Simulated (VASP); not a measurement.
# PbS (Pm-3m) in VASP: notebook, part 2 of 2

VASP 6.6.1. The steps go on from the part before.

## Step 4: Single point, RPBE

This run uses another cell than the first one, of 25.37 Å³/atom, 1.040 times its volume.

Contents of INCAR:

```
SYSTEM = PbS
ALGO = Normal ; EDIFF = 1E-7
ENCUT = 520 ; GGA = RP
ISIF = 2 ; ISMEAR = -1
LASPH = .TRUE. ; LCHARG = .FALSE.
LREAL = .FALSE. ; LWAVE = .FALSE.
NBANDS = 17 ; NELM = 100
PREC = Accurate ; SIGMA = 0.05
```

Contents of KPOINTS:

```
k-points
0
G
  7 7 7
  0 0 0
```

Contents of POSCAR:

```
PbS
1.0
    3.7019894418      0.0000000000      0.0000000000
    0.0000000000      3.7019894418      0.0000000000
    0.0000000000      0.0000000000      3.7019894418
Pb S
1 1
Direct
    0.0000000000      0.0000000000      0.0000000000
    0.5000000000      0.5000000000      0.5000000000
```

Potentials or basis: VASP PAW PBE potentials, release 64 (Pb_d, S).

Launch:

```bash
> cat potpaw_PBE.64/Pb_d/POTCAR potpaw_PBE.64/S/POTCAR > POTCAR
> mpirun -np 1 vasp_std > vasp.out
```

OUTCAR:

```text
SYSTEM = PbS
   EDIFF = 1E-7
   ENCUT = 520
   GGA = RP
   ISIF = 2
   ISMEAR = -1
   LASPH = .TRUE.
   LREAL = .FALSE.
   NELM = 100
   PREC = Accurate

 ion  position               nearest neighbor table
   1  0.000  0.000  0.000-   2 3.21   2 3.21   2 3.21   2 3.21   2 3.21   2 3.21   2 3.21   2 3.21

   2  0.500  0.500  0.500-   1 3.21   1 3.21   1 3.21   1 3.21   1 3.21   1 3.21   1 3.21   1 3.21

  LATTYP: Found a simple cubic cell.
 ALAT       =     3.7019894418

  Lattice vectors:

 A1 = (   3.7019894418,   0.0000000000,   0.0000000000)
 A2 = (   0.0000000000,   3.7019894418,   0.0000000000)
 A3 = (   0.0000000000,   0.0000000000,   3.7019894418)

Analysis of symmetry for initial positions (statically):
=====================================================================
 Subroutine PRICEL returns:
 Original cell was already a primitive cell.

 Routine SETGRP: Setting up the symmetry group for a
 simple cubic supercell.

 Subroutine GETGRP returns: Found 48 space group operations
 (whereof 48 operations were pure point group operations)
 out of a pool of 48 trial point group operations.

The static configuration has the point symmetry O_h .

Analysis of symmetry for dynamics (positions and initial velocities):
=====================================================================
 Subroutine PRICEL returns:
 Original cell was already a primitive cell.

 Routine SETGRP: Setting up the symmetry group for a
 simple cubic supercell.

 Subroutine GETGRP returns: Found 48 space group operations
 (whereof 48 operations were pure point group operations)
 out of a pool of 48 trial point group operations.

The dynamic configuration has the point symmetry O_h .

 Subroutine INISYM returns: Found 48 space group operations
 (whereof 48 operations are pure point group operations),
 and found     1 'primitive' translations

----------------------------------------------------------------------------------------
[... 105 lines left out ...]
   IALGO  =     38    algorithm
   IMIX   =      4    mixing-type and parameters
     AMIX     =   0.40;   BMIX     =  1.00
     AMIX_MAG =   1.60;   BMIX_MAG =  1.00
  volume/ion in A,a.u.               =      25.37       171.19
  Fermi-wavevector in a.u.,A,eV,Ry     =   1.200373  2.268377 19.604580  1.440896
  Thomas-Fermi vector in A             =   2.336211
   LORBIT       =      0    0 simple, 1 ext, 2 COOP (PROOUT), +10 PAW based schemes
   GGA     = RP    functional components
   LHFCALC =     F    Hartree Fock is set to
   AEXX    =    0.0000 exact exchange contribution
   IVDW    =     0    specifies the selected vdW correction
   LEPSILON=     F    determine dielectric tensor
   LRPA    =     F    only Hartree local field effects (RPA)
 non-spin polarized calculation
  energy-cutoff  :      520.00
  volume of cell :       50.73
 maximum number of plane-waves:      1378
 NGX is ok and might be reduce to    28
   NGX = 13   NGY = 13   NGZ = 13

 number of electron      20.0000004 magnetization

 Free energy of the ion-electron system (eV)
  ---------------------------------------------------
  ext. energy  EPLUGINS =         0.00000000
  ---------------------------------------------------
  free energy    TOTEN  =        -7.55089023 eV

  energy without entropy =       -7.54774563  energy(sigma->0) =       -7.54931793

 E-fermi :   5.7802     XC(G=0):  -9.8458

 val. band max:        5.6359575106   @ k =   0.1429   0.1429   0.1429
 cond. band min:       5.8996152046   @ k =   0.4286   0.4286   0.4286
 fundamental gap:      0.2636576940
 Fermi energy:         5.7801503911

 k-point     1 :       0.0000    0.0000    0.0000
  band No.  band energies     occupation
      1     -11.2247      2.00000
      2     -11.2247      2.00000
      3     -11.0378      2.00000
      4     -11.0378      2.00000
      5     -11.0378      2.00000
      6      -7.0586      2.00000
[... 377 lines left out ...]
      4     -11.0109      2.00000
      5     -11.0109      2.00000
      6      -5.0231      2.00000
[... 9 lines left out ...]
     16      18.4534      0.00000
     17      21.9999      0.00000

------------------------ aborting loop because EDIFF is reached ----------------------------------------

  FORCE on cell =-STRESS in cart. coord.  units (eV):
  Direction    XX          YY          ZZ          XY          YZ          ZX
  --------------------------------------------------------------------------------------
  -------------------------------------------------------------------------------------
  Total       -0.0311678     -0.0311678     -0.0311678     -0.0000000      0.0000000      0.0000000
  in kB       -0.9842639     -0.9842639     -0.9842639     -0.0000000      0.0000000      0.0000000
  external PRESSURE =      -0.9842639 kB  Pullay stress =       0.0000000 kB

 VOLUME and BASIS-vectors are now :
 -----------------------------------------------------------------------------
  energy-cutoff  :      520.00
  volume of cell :       50.73
      direct lattice vectors                 reciprocal lattice vectors
     3.701989442  0.000000000  0.000000000     0.270125028  0.000000000  0.000000000
     0.000000000  3.701989442  0.000000000     0.000000000  0.270125028  0.000000000
     0.000000000  0.000000000  3.701989442     0.000000000  0.000000000  0.270125028

 POSITION                                       TOTAL-FORCE (eV/Angst)
 -----------------------------------------------------------------------------------
      0.00000      0.00000      0.00000         0.000000      0.000000      0.000000
      1.85099      1.85099      1.85099         0.000000      0.000000      0.000000
 -----------------------------------------------------------------------------------
    total drift:                               -0.000000      0.000000      0.000000

  FREE ENERGIE OF THE ION-ELECTRON SYSTEM (eV)
  ---------------------------------------------------
  free  energy   TOTEN  =        -7.5508902259 eV

  energy  without entropy=       -7.5477456345  energy(sigma->0) =       -7.54931793
```

Wall time 7.3 s (1 thread of Intel Xeon 6975P-C (Granite Rapids), shared host); peak memory 0.16 GiB.

Results:

```yaml
Free_energy: -7.5509 eV
Pressure: -0.1 GPa
Band_gap_on_the_k_mesh: 0.26 eV, indirect (least direct gap 1.36 eV)
```

Levels at points of the mesh, in eV from the valence-band top:
| k point | band 6 | band 7 | band 8 | band 9 | band 10 | band 11 | band 12 | band 13 | band 14 | band 15 |
| --- | --- | --- | --- | --- | --- | --- | --- | --- | --- | --- |
| (0.00, 0.00, 0.00) | -12.69 | -6.66 | -1.32 | -1.32 | -1.32 | 5.73 | 5.73 | 6.43 | 6.43 | 6.43 |

Caveat: the PAW data sets were made with another functional, which shifts forces and pressure a little; spin-orbit coupling is left out, which moves the levels of the heavy elements. A k mesh can miss the band edges.

## Step 5: Single point, BLYP

This run uses another cell than the first one, of 26.35 Å³/atom, 1.081 times its volume.

Contents of INCAR:

```
SYSTEM = PbS
PREC = Accurate
ENCUT = 520
EDIFF = 1E-7
ISMEAR = -1
SIGMA = 0.05
LREAL = .FALSE.
LASPH = .TRUE.
NELM = 60
ALGO = Normal
ISIF = 2
LWAVE = .FALSE.
LCHARG = .FALSE.
GGA = B5
ALDAX = 1.0
AGGAX = 1.0
AGGAC = 1.0
ALDAC = 0.0
NBANDS = 17
```

Contents of KPOINTS:

```
Automatic mesh
0
G
  7 7 7
  0 0 0
```

Contents of POSCAR:

```
PbS
1.0
    3.7493002695      0.0000000000      0.0000000000
    0.0000000000      3.7493002695      0.0000000000
    0.0000000000      0.0000000000      3.7493002695
Pb S
1 1
Direct
    0.0000000000      0.0000000000      0.0000000000
    0.5000000000      0.5000000000      0.5000000000
```

Launch:

```bash
> cat potpaw_PBE.64/Pb_d/POTCAR potpaw_PBE.64/S/POTCAR > POTCAR
> mpirun -np 1 vasp_std > vasp.out
```

It took 12 s on 1 thread of Intel Xeon 6975P-C (Granite Rapids), shared host; peak memory 0.16 GiB.

Results (log left out):

* Free energy: -7.1066 eV
* Pressure: 0.0 GPa
* Band gap on the k mesh: 0.34 eV, indirect (least direct gap 1.21 eV)

Levels at points of the mesh, in eV from the valence-band top:
```tsv
k point	band 8	band 9	band 10	band 11	band 12	band 13
(0.00, 0.00, 0.00)	-1.20	-1.20	-1.20	5.99	5.99	5.99
```

Caveat: the PAW data sets were made with another functional, which shifts forces and pressure a little; spin-orbit coupling is left out, which moves the levels of the heavy elements.

## Step 6: Single point, r2SCAN

Contents of POSCAR:

```
PbS
1.0
    3.6536590000      0.0000000000      0.0000000000
    0.0000000000      3.6536590000      0.0000000000
    0.0000000000      0.0000000000      3.6536590000
Pb S
1 1
Direct
    0.0000000000      0.0000000000      0.0000000000
    0.5000000000      0.5000000000      0.5000000000
```

Contents of INCAR.step1:

```
ALGO     = Normal         # electronic algorithm
EDIFF    = 1E-4           # SCF threshold, eV
ENCUT    = 520            # plane-wave cutoff, eV
GGA      = PE             # functional
ISMEAR   = -1             # smearing method
LASPH    = True           # aspherical terms in the spheres
LCHARG   = False          # write CHGCAR
LREAL    = False          # projectors in reciprocal space
LWAVE    = True           # write WAVECAR
NBANDS   = 17             # bands
NELM     = 80             # most SCF steps
PREC     = Accurate       # precision mode
SIGMA    = 0.05           # smearing width, eV
```

Contents of INCAR.step2:

```
ALGO     = Normal         # electronic algorithm
EDIFF    = 1E-6           # SCF threshold, eV
ENCUT    = 520            # plane-wave cutoff, eV
ISIF     = 2              # what is computed and relaxed
ISMEAR   = -1             # smearing method
ISTART   = 1            
LASPH    = True           # aspherical terms in the spheres
LCHARG   = False          # write CHGCAR
LMIXTAU  = True         
LREAL    = False          # projectors in reciprocal space
LWAVE    = False          # write WAVECAR
METAGGA  = R2SCAN         # meta-GGA
NBANDS   = 17             # bands
NELM     = 80             # most SCF steps
PREC     = Accurate       # precision mode
SIGMA    = 0.05           # smearing width, eV
```

Contents of KPOINTS:

```
k-points
0
Gamma
  7 7 7
```

Potentials or basis: VASP PAW PBE potentials, release 64 (Pb_d, S).

Launch:

```bash
> cat potpaw_PBE.64/Pb_d/POTCAR potpaw_PBE.64/S/POTCAR > POTCAR
> cp INCAR.step1 INCAR
> mpirun -np 1 vasp_std > vasp.out
> cp INCAR.step2 INCAR
> mpirun -np 1 vasp_std > vasp.out
```

It took 23 s on 1 thread of Intel Xeon 6975P-C (Granite Rapids), shared host; peak memory 0.16 GiB.

The run converged. Its results:

```
Free energy            : -65.0793 eV
Pressure               : -0.7 GPa
Band gap on the k mesh : 0.33 eV, indirect (least direct gap 1.66 eV)
```

Levels at points of the mesh, in eV from the valence-band top:
```
           k point  band 8  band 9  band 10  band 11  band 12  band 13
(0.00, 0.00, 0.00)   -1.51   -1.51    -1.51     6.15     6.15     7.07
```

Caveat: the PAW data sets were made with another functional, which shifts forces and pressure a little; spin-orbit coupling is left out, which moves the levels of the heavy elements. A k mesh can miss the band edges.

## Step 7: The runs side by side

```tsv
task	level	cell	cutoff (eV)	gap on the mesh (eV)	pressure (GPa)	relaxed volume (Å³/atom)
relaxation of cell and atoms	revPBE+D3(BJ)	relaxed from a = 3.654 Å, 2 atoms	600	none	0.0	22.99
relaxation of cell and atoms	revPBE+D4	relaxed from a = 3.654 Å, 2 atoms	600	-	0.0	23.39
single point	RPBE	a = 3.702 Å, 2 atoms	520	0.26	-0.1	-
single point	BLYP	a = 3.749 Å, 2 atoms	520	0.34	0.0	-
single point	r2SCAN	a = 3.654 Å, 2 atoms	520	0.33	-0.7	-
```

Alike in all rows: potentials or basis VASP PAW PBE potentials, release 64 (Pb_d, S); no spin polarisation; k mesh 7 × 7 × 7; smearing fermi-dirac 0.05 eV.

Caveats: the PAW data sets were made with another functional, which shifts forces and pressure a little; spin-orbit coupling is left out, which moves the levels of the heavy elements; pairwise dispersion overbinds metals, which lowers pressure and volume (some runs).

Absolute energies hang on the potentials; compare differences alone.
